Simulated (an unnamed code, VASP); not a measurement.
## Ge3Te2S in VASP and in the unnamed code

```
CELL_PARAMETERS angstrom
9.78848 0.00000 0.00000
-4.89424 8.47707 0.00000
0.00000 0.00000 2.85771
ATOMIC_POSITIONS crystal
Ge 0.50000 0.00000 0.50000
Ge 0.00000 0.50000 0.50000
Ge 0.50000 0.50000 0.50000
Te 0.33333 0.66667 0.50000
Te 0.66667 0.33333 0.50000
S 0.00000 0.00000 0.50000
```

Alike in both runs: functional PBE; k mesh 3 × 3 × 4; occupations gaussian, width 0.1 eV; no spin polarisation.

The unnamed code relaxed the structure, and its values are those at the end. VASP's run is a single point on that final structure, the one shown.

|  | VASP | unnamed code |
| --- | --- | --- |
| version | VASP 6.6.1 | unnamed code |
| potentials or method | VASP PAW PBE potentials, release 64 (Ge_d, Te, S) | scalar-relativistic, plane waves, PAW |
| plane-wave cutoff (eV) | 520 | 420 |
| valence electrons in the cell | 60 | 80 |

```csv
,VASP,unnamed code,unnamed code less VASP
gap on the k mesh at the Fermi level (eV),none,none,-
pressure (GPa),0.2,0.2,-0.01
```

A gap of «none» marks a metal or a gap that the smearing closes. VASP's potentials hold 60 valence electrons a cell and the unnamed code's 80, so a difference there can come from the potentials and not from the codes.

The k mesh is coarse, so the values compare programs but aren't converged. Neither program's run includes spin-orbit coupling.

Time and hardware:

|  | VASP | unnamed code |
| --- | --- | --- |
| wall time | not given | 200 s |
| run on | 1 core | 1 thread |
| processor | Intel Xeon 8259CL | Intel Xeon at 2.7 GHz |
| launch command | `mpirun -np 1 vasp_std > vasp.out` | `dft run input.yaml --threads 1 --pin off --max-ram 2560MiB --backend cpu --events-out ev --progress --plain --runs-dir out` |

Each run was timed once on a host shared with other jobs, which can slow it. The unnamed code's time covers its whole relaxation, of 21 steps. The unnamed code was a development build.
